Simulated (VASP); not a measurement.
Here is a VASP 6.6.1 calculation.

File INCAR:

```
SYSTEM = SiSbSe
ALGO = Normal ; EDIFF = 1E-7
EDIFFG = -0.08 ; ENCUT = 500
GGA = PE ; GGA_COMPAT = .False.
IBRION = 2 ; ISIF = 3
ISMEAR = 0 ; LASPH = .True.
LCHARG = .False. ; LREAL = .False.
LWAVE = .False. ; NELM = 120
NELMIN = 4 ; NSW = 36
PREC = Accurate ; SIGMA = 0.2
```

The input KPOINTS:

```
k-points
0
Gamma
  4 4 2
  0 0 0
```

Contents of POSCAR:

```
SiSbSe
1.0
    5.2082870300      0.0000000000      0.0000000000
   -2.6041435200      4.5105088800      0.0000000000
    0.0000000000      0.0000000000      7.6309134500
Si Sb Se
2 2 2
Direct
    0.3333333300      0.6666666700      0.0000000000
    0.6666666700      0.3333333300      0.0000000000
    0.0000000000      0.0000000000      0.5000000000
    0.0000000000      0.0000000000      0.0000000000
    0.6666666700      0.3333333300      0.5000000000
    0.3333333300      0.6666666700      0.5000000000
```

Potentials or basis: VASP PAW PBE potentials, release 64 (Si, Sb, Se).

Run with:

```bash
$ cat potpaw_PBE.64/Si/POTCAR potpaw_PBE.64/Sb/POTCAR potpaw_PBE.64/Se/POTCAR > POTCAR
$ mpirun -np 1 vasp_std > vasp.out
```

**Question.** Estimate the relaxed cell.

**Answer.** a = 5.116 Å, b = 5.116 Å, c = 6.121 Å, α = 90.00°, β = 90.00°, γ = 120.00°.

**Question.** What does it give for the band gap on the k mesh?

**Answer.** Zero (bands 15 and 16 overlap by 3.53 eV).

**Question.** Predict the relaxed volume.

**Answer.** 23.13 Å³/atom.

**Question.** What does it give for the space group after relaxing (to 0.1 Å)?

**Answer.** P6/mmm (No. 191).

Step by step:
| step | energy change (eV) | largest force (eV/Å) | pressure (GPa) | volume (Å³) |
| --- | --- | --- | --- | --- |
| 1 | 0.0000 | 0.0000 | -4.95 | 179.27 |
| 2 | -0.5461 | 0.0000 | -0.26 | 156.34 |
| 3 | -0.5904 | 0.0000 | 1.74 | 150.15 |
| 4 | -0.9500 | 0.0000 | 2.34 | 143.49 |
| 5 | -1.1684 | 0.0000 | 8.29 | 123.51 |
| 6 | -1.3259 | 0.0000 | 4.60 | 132.63 |
| 7 | -1.3375 | 0.0000 | 5.17 | 130.84 |
| 8 | -1.5007 | 0.0000 | 1.28 | 136.33 |
| 9 | -1.5139 | 0.0000 | -0.14 | 138.76 |

Caveat: the k points lie up to 0.51 Å⁻¹ apart in the final cell, too coarse for converged energies and pressures of a metal; the volume moved by over 15 % at a fixed basis, so the end points are rough; spin-orbit coupling is left out, which moves the levels of the heavy elements.

Time and hardware: the PBE cell relaxation behind this (6 atoms in its input) took 3.6 min (wall time) on one MPI rank of Intel Xeon 8481C. The host was shared with other jobs.
